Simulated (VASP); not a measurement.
Wanted: the native input for a VASP 6.6.1 run.

| Quantity | Value |
| --- | --- |
| Task | single point |
| Functional | PBE |
| Potentials or basis | VASP PAW PBE potentials, release 64 (F, O, In_d) |
| Cutoff | 600 eV |
| k mesh | 4 × 4 × 4 |
| Occupations | gaussian, width 0.05 eV |
| Spin | no spin polarisation |
| Dipole correction | no |
| Further INCAR settings | ALGO = Normal; EDIFF = 1e-06; NBANDS = 34 |

The structure of In3OF lies in POSCAR:

```
In3OF
1.0
    4.6940218229      0.0000000000      0.0000000000
    0.0000000000      4.6940218229      0.0000000000
    0.0000000000      0.0000000000      4.6940218229
F O In
1 1 3
Direct
    0.0000000000      0.0000000000      0.0000000000
    0.5000000000      0.5000000000      0.5000000000
    0.5000000000      0.5000000000      0.0000000000
    0.5000000000      0.0000000000      0.5000000000
    0.0000000000      0.5000000000      0.5000000000
```

The input as run:

INCAR

```
SYSTEM = In3OF
ALGO     = Normal         ! electronic algorithm
EDIFF    = 1E-6           ! SCF threshold, eV
ENCUT    = 600            ! plane-wave cutoff, eV
GGA      = PE             ! functional
GGA_COMPAT= .False.      
ISIF     = 2              ! what is computed and relaxed
ISMEAR   = 0              ! smearing method
LASPH    = .True.         ! aspherical terms in the spheres
LCHARG   = .False.        ! write CHGCAR
LREAL    = .False.        ! projectors in reciprocal space
LWAVE    = .False.        ! write WAVECAR
NBANDS   = 34             ! bands
NELM     = 120            ! most SCF steps
PREC     = Accurate       ! precision mode
SIGMA    = 0.05           ! smearing width, eV
```

KPOINTS

```
k-points
0
Gamma
  4 4 4
  0 0 0
```

Potentials or basis: VASP PAW PBE potentials, release 64 (F, O, In_d).

Command:

```bash
$ cat potpaw_PBE.64/F/POTCAR potpaw_PBE.64/O/POTCAR potpaw_PBE.64/In_d/POTCAR > POTCAR
$ mpirun -np 1 vasp_std > vasp.out
```

Results of the run:

The pressure is 7.1 GPa and the band gap on the k mesh is zero (bands 26 and 27 overlap by 0.01 eV).

Caveat: the cell stands under pressure; spin-orbit coupling is left out, which moves the levels of the heavy elements.

It took 37 s on 1 thread of Intel Xeon 8481C, on a shared host, peak memory 0.25 GiB.
